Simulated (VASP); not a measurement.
# Hf7O16 (a cell with a defect) in VASP: a series of runs

Hf7O16 (a cell with a defect) is run at these levels: PBE; tasks: single point.

Program: VASP 6.6.1. These are calculated values, not measurements. Logs are shortened: lines on timing, memory, paths and dates and some standing lists are left out, and cuts for length are marked.

## 1. The cell of the first run

The cell holds a defect, 23 atoms: a = 7.192 Å, b = 7.352 Å, c = 7.330 Å, α = 58.66°, β = 60.82°, γ = 60.52°.

## 2. Single point, PBE, collinear spin

INCAR reads:

```
ALGO = Normal
EDIFF = 1E-6
ENCUT = 520
GGA = PE
GGA_COMPAT = False
ISIF = 2
ISMEAR = -1
ISPIN = 2
LASPH = True
LCHARG = False
LMAXMIX = 4
LORBIT = 11
LREAL = False
LWAVE = False
MAGMOM = 0 0 0 0 0 0 0 0.03 0.02 0.26 0.02 0.01 0 0.01 0.25 0.04 0 0.01 0 0.01 0 0.38 0.01
NBANDS = 104
NELECT = 169.0
NELM = 200
NUPDOWN = 1.0
PREC = Accurate
SIGMA = 0.01
```

KPOINTS reads:

```
k-points
0
Gamma
  1 1 1
```

POSCAR reads:

```
Hf7O16
1.0
    0.0000000000      5.0697034800      5.1017273300
    5.2943205200      0.0000000000      5.1017273300
    5.2943205200      5.0697034800      0.0000000000
Hf O
7 16
Direct
    0.2455380222      0.0030360626      0.0384322934
    0.7467330337      0.5217768785      0.5215539997
    0.7764317422      0.9885978879      0.4767774797
    0.2333741599      0.0512798483      0.4934302279
    0.7091106994      0.5210936853      0.0133007457
    0.2454274745      0.5030503241      0.4790370595
    0.7528842340      0.9963903989      0.9694412434
   -0.0291178246      0.2618041829      0.1163648374
    0.5349763804      0.8348335205      0.5461031218
    0.4420678185      0.4673348999      0.6229271899
    0.9088824239      0.9002470535      0.1975324111
    0.0917371601      0.3925181477      0.3819104463
    0.6123189822      0.8959478704      0.8415734095
    0.3622612969      0.6607493436      0.1330652393
    0.8279240253      0.1647869338      0.5969630931
    0.1326190500      0.8601341554      0.4162872626
    0.6892240460      0.3252003021      0.8968908007
    0.4073352581      0.0677803717      0.1558767740
    0.8944332196      0.6067031860      0.6587772919
    0.2175667187      0.1675126730      0.7260881703
    0.7252088025      0.6432917068      0.2074302504
    0.0704786088      0.8439559752      0.7964571059
    0.5454534828      0.2676075733      0.3455994280
```

Potentials or basis: VASP PAW PBE potentials, release 64 (Hf_pv, O).

Launch:

```
> cat potpaw_PBE.64/Hf_pv/POTCAR potpaw_PBE.64/O/POTCAR > POTCAR
> mpirun -np 1 vasp_gam > vasp.out
```

OUTCAR:

```text
EDIFF = 1E-6
   ENCUT = 520
   GGA = PE
   ISIF = 2
   ISMEAR = -1
   ISPIN = 2
   LASPH = True
   LORBIT = 11
   LREAL = False
   NELECT = 169.0
   NELM = 200
   NUPDOWN = 1.0
   PREC = Accurate

 ion  position               nearest neighbor table
   1  0.246  0.003  0.038-  20 2.02   8 2.04  14 2.05  18 2.07  16 2.25  13 2.26  11 2.43   3 3.34
                             6 3.41   7 3.41   5 3.49   4 3.49   6 3.83   7 3.84   5 3.86   4 3.86
   2  0.747  0.522  0.522-  21 2.05  12 2.08   9 2.09  10 2.12  15 2.20  19 2.21  17 2.27  11 2.89
                             3 3.38   6 3.38   5 3.48   4 3.52   7 3.53   7 3.72   4 3.82   6 3.84
   3  0.776  0.989  0.477-  23 2.01  11 2.10  15 2.14  16 2.14  13 2.20   9 2.24  19 2.29   8 2.57
                             1 3.34   2 3.38   6 3.50   7 3.56   4 3.60   5 3.61   5 3.64   4 3.65
   4  0.233  0.051  0.493-  12 2.04   9 2.04  22 2.08  18 2.13  20 2.21  16 2.25  15 2.43  23 2.84
                             6 3.31   1 3.49   2 3.52   7 3.53   3 3.60   3 3.65   2 3.82   1 3.86
   5  0.709  0.521  0.013-   8 2.03  14 2.08  17 2.10  21 2.11  19 2.16  13 2.24  23 2.33   6 3.41
                             2 3.48   1 3.49   7 3.50   3 3.61   3 3.64   1 3.86   2 3.87
   6  0.245  0.503  0.479-  10 2.00  14 2.07  19 2.14  23 2.15  12 2.15  16 2.18  20 2.21   4 3.31
                             2 3.38   1 3.41   5 3.41   3 3.50   1 3.83   3 3.83   2 3.84
   7  0.753  0.996  0.969-  17 2.04  22 2.05  11 2.09  18 2.11  13 2.20  15 2.23  21 2.30   1 3.41
                             5 3.50   4 3.53   2 3.53   3 3.56   2 3.72   3 3.77   1 3.84
   8  0.971  0.262  0.116-   5 2.03   1 2.04   3 2.57
   9  0.535  0.835  0.546-   4 2.04   2 2.09   3 2.24
  10  0.442  0.467  0.623-   6 2.00   2 2.12
  11  0.909  0.900  0.198-   7 2.09   3 2.10   1 2.43   2 2.89
  12  0.092  0.393  0.382-   4 2.04   2 2.08   6 2.15
  13  0.612  0.896  0.842-   7 2.20   3 2.20   5 2.24   1 2.26
  14  0.362  0.661  0.133-   1 2.05   6 2.07   5 2.08
  15  0.828  0.165  0.597-   3 2.14   2 2.20   7 2.23   4 2.43
  16  0.133  0.860  0.416-   3 2.14   6 2.18   4 2.25   1 2.25
  17  0.689  0.325  0.897-   7 2.04   5 2.10   2 2.27
  18  0.407  0.068  0.156-   1 2.07   7 2.11   4 2.13
  19  0.894  0.607  0.659-   6 2.14   5 2.16   2 2.21   3 2.29
  20  0.218  0.168  0.726-   1 2.02   4 2.21   6 2.21
  21  0.725  0.643  0.207-   2 2.05   5 2.11   7 2.30
  22  0.070  0.844  0.796-   7 2.05   4 2.08
  23  0.545  0.268  0.346-   3 2.01   6 2.15   5 2.33   4 2.84

  LATTYP: Found a face centered orthorhombic cell.
 ALAT       =    10.1394069600
 B/A-ratio  =     1.0063167107
 C/A-ratio  =     1.0443057549

  Lattice vectors:

 A1 = (  -5.2943205200,   0.0000000000,  -5.1017273300)
 A2 = (  -5.2943205200,   5.0697034800,   0.0000000000)
 A3 = (   0.0000000000,   5.0697034800,  -5.1017273300)

Analysis of symmetry for initial positions (statically):
[... 202 lines left out ...]

  energy without entropy =     -210.10517490  energy(sigma->0) =     -210.10517490

 E-fermi :   2.7538     XC(G=0): -11.1875

 val. band max:        2.5629188237   @ k =   0.0000   0.0000   0.0000
 cond. band min:       2.9445702798   @ k =   0.0000   0.0000   0.0000
 fundamental gap:      0.3816514561
 Fermi energy:         2.7694655594

 spin component 1

 k-point     1 :       0.0000    0.0000    0.0000
  band No.  band energies     occupation
      1     -27.2884      1.00000
      2     -27.2337      1.00000
      3     -27.2084      1.00000
      4     -27.1699      1.00000
      5     -27.1514      1.00000
      6     -27.1099      1.00000
[... 88 lines left out ...]
     95       8.2592      0.00000
     96       8.4236      0.00000
 Fermi energy:         2.7537514578

 spin component 2

 k-point     1 :       0.0000    0.0000    0.0000
  band No.  band energies     occupation
      1     -27.2909      1.00000
      2     -27.2360      1.00000
      3     -27.2102      1.00000
      4     -27.1698      1.00000
      5     -27.1531      1.00000
      6     -27.1110      1.00000
[... 88 lines left out ...]
     95       8.2622      0.00000
     96       8.4462      0.00000
 [bands above 96 left out]

------------------------ aborting loop because EDIFF is reached ----------------------------------------

  FORCE on cell =-STRESS in cart. coord.  units (eV):
  Direction    XX          YY          ZZ          XY          YZ          ZX
  --------------------------------------------------------------------------------------
  -------------------------------------------------------------------------------------
  Total       23.8883021     20.3641285     26.4501034     -0.6036075      2.2277191     -0.1534866
  in kB      139.7512939    119.1341811    154.7383382     -3.5312234     13.0325973     -0.8979271
  external PRESSURE =     137.8746044 kB  Pullay stress =       0.0000000 kB

 VOLUME and BASIS-vectors are now :
 -----------------------------------------------------------------------------
  energy-cutoff  :      520.00
  volume of cell :      273.87
      direct lattice vectors                 reciprocal lattice vectors
     0.000000000  5.069703480  5.101727330    -0.094440825  0.098625097  0.098006022
     5.294320520  0.000000000  5.101727330     0.094440825 -0.098625097  0.098006022
     5.294320520  5.069703480  0.000000000     0.094440825  0.098625097 -0.098006022

 POSITION                                       TOTAL-FORCE (eV/Angst)
 -----------------------------------------------------------------------------------
      0.21955      1.43965      1.26816         0.052117      0.040009     -0.032721
      5.52373      6.42984      6.47159        -0.004492      0.007706     -0.013565
      7.75817      6.35340      9.00470        -0.044561      0.012647     -0.003313
      2.88387      3.68468      1.45223         0.011707      0.002717      0.038350
      2.82926      3.66241      6.27617         0.022681      0.005671     -0.031409
      5.19949      3.67282      3.81853        -0.071367     -0.045553     -0.013916
[... 15 lines left out ...]
      8.68487      4.39511      4.66520         0.085108     -0.086427      0.052134
      3.24651      4.51737      4.14802         0.033052      0.064836      0.010995
 -----------------------------------------------------------------------------------
    total drift:                                0.000570     -0.000047      0.000363

  FREE ENERGIE OF THE ION-ELECTRON SYSTEM (eV)
  ---------------------------------------------------
  free  energy   TOTEN  =      -210.1051749037 eV

  energy  without entropy=     -210.1051749017  energy(sigma->0) =     -210.10517490

 total charge

# of ion       s       p       d       tot
------------------------------------------
    1        0.327   6.645   1.621   8.593
    2        0.322   6.648   1.541   8.511
    3        0.319   6.638   1.553   8.510
    4        0.320   6.610   1.558   8.488
    5        0.323   6.638   1.556   8.517
    6        0.329   6.669   1.595   8.593
[... 15 lines left out ...]
   22        1.580   3.433   0.000   5.013
   23        1.561   3.546   0.000   5.107
--------------------------------------------------
tot         27.294 103.136  10.981 141.410

 magnetization (x)

# of ion       s       p       d       tot
------------------------------------------
    1       -0.000   0.001  -0.002  -0.001
    2       -0.001   0.002  -0.008  -0.008
    3       -0.001   0.001   0.001   0.000
    4       -0.001  -0.001  -0.012  -0.014
    5       -0.000   0.000  -0.001  -0.001
    6       -0.001  -0.000  -0.007  -0.009
[... 15 lines left out ...]
   22        0.005   0.321   0.000   0.325
   23        0.000   0.006   0.000   0.006
--------------------------------------------------
tot          0.008   0.877  -0.040   0.844
```

OSZICAR:

```text
N       E                     dE             d eps       ncg     rms          rms(c)
DAV:   1     0.173500160411E+04    0.17350E+04   -0.10983E+05   416   0.171E+03
DAV:   2    -0.104783149523E+03   -0.18398E+04   -0.17806E+04   568   0.480E+02
[... 12 lines left out ...]
DAV:  15    -0.210105103252E+03   -0.10795E-03   -0.37521E-04   512   0.687E-02    0.496E-02
DAV:  16    -0.210105157292E+03   -0.54040E-04   -0.63839E-05   448   0.296E-02    0.204E-02
DAV:  17    -0.210105168008E+03   -0.10716E-04   -0.12492E-05   480   0.125E-02    0.185E-02
DAV:  18    -0.210105173184E+03   -0.51760E-05   -0.38644E-06   392   0.815E-03    0.162E-02
DAV:  19    -0.210105174645E+03   -0.14602E-05   -0.20621E-06   360   0.542E-03    0.450E-03
DAV:  20    -0.210105174904E+03   -0.25922E-06   -0.42739E-07   280   0.263E-03
   1 F= -.21010517E+03 E0= -.21010517E+03  d E =-.207208E-08  mag=     1.0000
```

It took 3 min on 1 thread of Intel Xeon 8481C, shared host; peak memory 0.51 GiB.

Results:

- Free energy: -210.1052 eV
- Largest force: 0.144 eV/Å
- Net moment: 1.00 μB per cell
- Site moments: Hf -0.00, -0.01, +0.00 (each value once); O +0.02, +0.01, +0.22, +0.00, +0.21, +0.03, +0.33 (each value once) μB
- Valence electrons inside the program's atomic spheres: Hf 8.59, 8.51, 8.49, 8.52, 8.54 (each value once); O 5.09, 5.12, 5.04, 5.08, 5.13, 5.15, 5.14, 5.11, 5.01 (each value once)

Forces in eV/Å, atoms in the order of the input:
```
Hf   0.052  0.040 -0.033
Hf  -0.004  0.008 -0.014
Hf  -0.045  0.013 -0.003
Hf   0.012  0.003  0.038
Hf   0.023  0.006 -0.031
Hf  -0.071 -0.046 -0.014
Hf   0.009 -0.026 -0.021
O   -0.058 -0.062 -0.025
O   -0.042 -0.034  0.006
O   -0.057 -0.063  0.051
O    0.063 -0.056  0.010
O    0.079  0.092 -0.078
O    0.010  0.040  0.016
O    0.075  0.081  0.069
O   -0.002  0.029 -0.013
O   -0.017 -0.053 -0.010
O   -0.038  0.031  0.041
O   -0.053  0.015 -0.040
O   -0.031 -0.027 -0.011
O   -0.007  0.028  0.006
O   -0.016  0.002 -0.008
O    0.085 -0.086  0.052
O    0.033  0.065  0.011
```

Caveat: the k points lie up to 1.06 Å⁻¹ apart, too coarse for converged energies, forces and pressures; the cell carries a net charge on a neutralising background, which shifts energy and pressure; the cell is charged against a uniform background, so pressure and absolute levels hang on convention; spin-orbit coupling is left out, which moves the levels of the heavy elements; the total moment is fixed, so each spin has its own Fermi level and the state may be an excited one.

## 3. Single point, PBE

INCAR reads:

```
PREC     = Accurate       # precision mode
ENCUT    = 520            # plane-wave cutoff, eV
EDIFF    = 1E-6           # SCF threshold, eV
ISMEAR   = -1             # smearing method
SIGMA    = 0.01           # smearing width, eV
LREAL    = F              # projectors in reciprocal space
LASPH    = T              # aspherical terms in the spheres
NELM     = 120            # most SCF steps
ALGO     = Normal         # electronic algorithm
ISIF     = 2              # what is computed and relaxed
LWAVE    = F              # write WAVECAR
LCHARG   = T              # write CHGCAR
GGA      = PE             # functional
LELF     = T              # ELF
LVHAR    = T            
NBANDS   = 100            # bands
NELECT   = 170.0        
GGA_COMPAT= F
```

KPOINTS reads:

```
Automatic mesh
0
Gamma
  1 1 1
```

POSCAR reads:

```
Hf7O16
1.0
    0.0000000000      5.0697034800      5.1017273300
    5.2943205200      0.0000000000      5.1017273300
    5.2943205200      5.0697034800      0.0000000000
Hf O
7 16
Direct
    0.2532736522      0.0178825485      0.0114923258
    0.3952172548      0.5673490845      0.8297295344
    0.7923776658      0.9888939335      0.4760696952
    0.2146982616      0.0649142907      0.4692807943
    0.7372722244      0.5258879924      0.0207685595
    0.2277754286      0.5032326709      0.4597328278
    0.7704755879      0.9924488920      0.9576398797
   -0.0084649513      0.2655617962      0.1160639464
    0.5042840590      0.8214384978      0.5690171748
    0.3713244594      0.4259143456      0.6885935459
    0.9107961991      0.9242444439      0.1853836903
    0.1537634886      0.3944022245      0.3128547287
    0.5961936330      0.9320754210      0.8164069320
    0.3764373969      0.6689975421      0.0952757929
    0.8702201494      0.1362395588      0.5949558770
    0.1563446927      0.8507350016      0.3939926221
    0.6697699050      0.3297654818      0.9249194159
    0.4123477351      0.0817676570      0.1346761710
    0.9063278225      0.6149324288      0.6764221415
    0.1857263057      0.1700208525      0.7129530782
    0.7246751719      0.6824968575      0.1735759819
    0.0967891235      0.7994067538      0.8355135287
    0.5632072709      0.2816689291      0.3569865863
```

Potentials or basis: VASP PAW PBE potentials, release 64 (Hf_pv, O).

Launch:

```
> cat potpaw_PBE.64/Hf_pv/POTCAR potpaw_PBE.64/O/POTCAR > POTCAR
> mpirun -np 1 vasp_gam > vasp.out
```

Wall time 74 s (1 thread of Intel Xeon (Emerald Rapids), shared host); peak memory 0.39 GiB.

The run converged. Its results:

| Property | Result |
| --- | --- |
| Free energy | -205.9688 eV |
| Largest force | 0.421 eV/Å |

Forces in eV/Å, atoms in the order of the input:
```
Hf   0.033  0.061  0.049
Hf   0.321 -0.014 -0.272
Hf  -0.022  0.062  0.093
Hf   0.010 -0.034 -0.002
Hf  -0.050 -0.002  0.029
Hf  -0.076  0.061  0.017
Hf   0.002 -0.058 -0.037
O   -0.080 -0.051 -0.008
O    0.022  0.029 -0.258
O    0.064 -0.035 -0.011
O    0.056 -0.062 -0.002
O    0.016  0.156  0.032
O    0.071 -0.076  0.050
O   -0.072 -0.030  0.075
O   -0.175  0.110 -0.041
O   -0.067 -0.037  0.036
O    0.011 -0.036  0.043
O   -0.012 -0.022  0.000
O    0.082  0.141  0.156
O   -0.048  0.009 -0.008
O   -0.120 -0.198  0.107
O    0.034 -0.031 -0.027
O    0.000  0.057 -0.020
```

Levels at points of the mesh, in eV from the Fermi level:
```
           k point  band 81  band 82  band 83  band 84  band 85  band 86  band 87  band 88  band 89  band 90
(0.00, 0.00, 0.00)    -0.85    -0.75    -0.72    -0.57    -0.32     4.05     4.14     4.35     4.42     4.59
```

Caveat: the k points lie up to 1.06 Å⁻¹ apart, too coarse for converged energies, forces and pressures; the cell carries a net charge on a neutralising background, which shifts energy and pressure; the cell is charged against a uniform background, so pressure and absolute levels hang on convention; spin-orbit coupling is left out, which moves the levels of the heavy elements.

(Continued in part 2 of 2.)
